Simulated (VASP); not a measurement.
Set up this calculation in VASP 6.6.1, as the native input.

* Task: single point
* Functional: PBEsol
* Potentials or basis: VASP PAW PBE potentials, release 64 (Mn_pv, Mg, Al, O)
* Cutoff: 600 eV
* k mesh: 4 × 4 × 4
* Occupations: gaussian, width 0.05 eV
* Spin: collinear spin, ferromagnetic start
* Starting moments: [5.0, 0.0, 0.0, 0.0, 0.0, 0.0, 0.0, 0.0, 0.0, 0.0, 0.0, 0.0, 0.0, 0.0] μB
* Hubbard terms: Mn d U = 3.5 eV
* Dipole correction: no
* Further INCAR settings: ALGO = Normal; EDIFF = 1e-06; NBANDS = 54

The structure of MgMnAl4O8 lies in POSCAR:

```
MgMnAl4O8
1.0
    0.0000000000      4.0403000000      4.0403000000
    4.0403000000      0.0000000000      4.0403000000
    4.0403000000      4.0403000000      0.0000000000
Mn Mg Al O
1 1 4 8
Direct
    0.0000000000      0.0000000000      0.0000000000
    0.2500000000      0.2500000000      0.2500000000
    0.6246159272      0.6246159272      0.6246159272
    0.1261522185      0.6246159272      0.6246159272
    0.6246159272      0.6246159272      0.1261522185
    0.6246159272      0.1261522185      0.6246159272
    0.3884307600      0.3884307600      0.3884307600
    0.4227096638      0.8590967787      0.8590967787
    0.3884307600      0.3884307600      0.8347077200
    0.8590967787      0.4227096638      0.8590967787
    0.8347077200      0.3884307600      0.3884307600
    0.8590967787      0.8590967787      0.8590967787
    0.3884307600      0.8347077200      0.3884307600
    0.8590967787      0.8590967787      0.4227096638
```

One way to write it, as run:

INCAR

```
PREC = Accurate ; ENCUT = 600
EDIFF = 1E-6 ; ISMEAR = 0
SIGMA = 0.05 ; LREAL = False
LASPH = True ; NELM = 200
ALGO = Normal ; ISIF = 2
LWAVE = False ; LCHARG = True
ISPIN = 2 ; MAGMOM = 5 0 0 0 0 0 0 0 0 0 0 0 0 0
LORBIT = 11 ; LMAXMIX = 4
LDAU = True ; LDAUTYPE = 2
LDAUL = 2 -1 -1 -1 ; LDAUU = 3.5 0 0 0
LDAUJ = 0 0 0 0 ; LDAUPRINT = 1
GGA = PS ; LELF = True
LVHAR = True ; NBANDS = 54
GGA_COMPAT = False
```

KPOINTS

```
regular mesh
0
Gamma
  4 4 4
```

Potentials or basis: VASP PAW PBE potentials, release 64 (Mn_pv, Mg, Al, O).

The run is started by

```bash
$ cat potpaw_PBE.64/Mn_pv/POTCAR potpaw_PBE.64/Mg/POTCAR potpaw_PBE.64/Al/POTCAR potpaw_PBE.64/O/POTCAR > POTCAR
$ mpirun -np 1 vasp_std > vasp.out
```

It gave:

```
Pressure                                              : 6.1 GPa
Largest force                                         : 0.065 eV/Å
Band gap on the k mesh                                : 3.25 eV
Net moment                                            : 5.00 μB per cell
Site moments                                          : Mn +4.51; Mg +0.00; Al +0.01; O +0.00, +0.03 (each value once) μB
Valence electrons inside the program's atomic spheres : Mn 11.56; Mg 0.46; Al 0.72; O 5.15
```

Caveat: the cell stands under pressure; the PAW data sets were made with another functional, which shifts forces and pressure a little; a cell with one magnetic atom can't hold antiferromagnetic order, which such compounds often take.

Run time: 6.4 min on 1 thread of Oxide Virtual Turin-like Processor (shared host), peak memory 0.43 GiB.
